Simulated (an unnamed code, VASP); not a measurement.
**ScAl3 in VASP and in the unnamed code**

```
CELL_PARAMETERS angstrom
4.24896 0.00000 0.00000
0.00000 4.24896 0.00000
0.00000 0.00000 4.24896
ATOMIC_POSITIONS crystal
Sc 0.00000 0.00000 0.00000
Al 0.50000 0.00000 0.50000
Al 0.00000 0.50000 0.50000
Al 0.50000 0.50000 0.00000
```

Change from the starting cell: equal strain along all axes, cell held, atoms relaxed: +4.0 %.

Alike in both runs: task single point; functional r2SCAN; k mesh 14 × 14 × 14; occupations gaussian, width 0.1 eV; no spin polarisation.

```csv
,VASP,unnamed code
version,VASP 6.6.1,unnamed code
potentials or method,"VASP PAW PBE potentials, release 64 (Sc_sv, Al)","scalar-relativistic, plane waves, PAW"
plane-wave cutoff (eV),520,500
valence electrons in the cell,20,20
```

|  | VASP | unnamed code | unnamed code less VASP |
| --- | --- | --- | --- |
| gap on the k mesh at the Fermi level (eV) | none | none | - |
| pressure (GPa) | -8.7 | -8.7 | +0.03 |

VASP's potentials were made for PBE, not for r2SCAN. A gap of «none» marks a metal or a gap that the smearing closes. The functional is the same, so the differences come from potentials, cutoffs and numerics.

Run times:

- unnamed code: 19 s of wall time on 1 thread of an Arm Neoverse V2, started by `dft run input.yaml --threads 1 --pin off --max-ram 2560MiB --backend cpu --events-out ev --progress --plain --runs-dir out`.

Each time is that of a single run on a host shared with other jobs, which can slow it. A time includes anything else that the run computed. The unnamed code was a development build. These times show the scale of the cost.
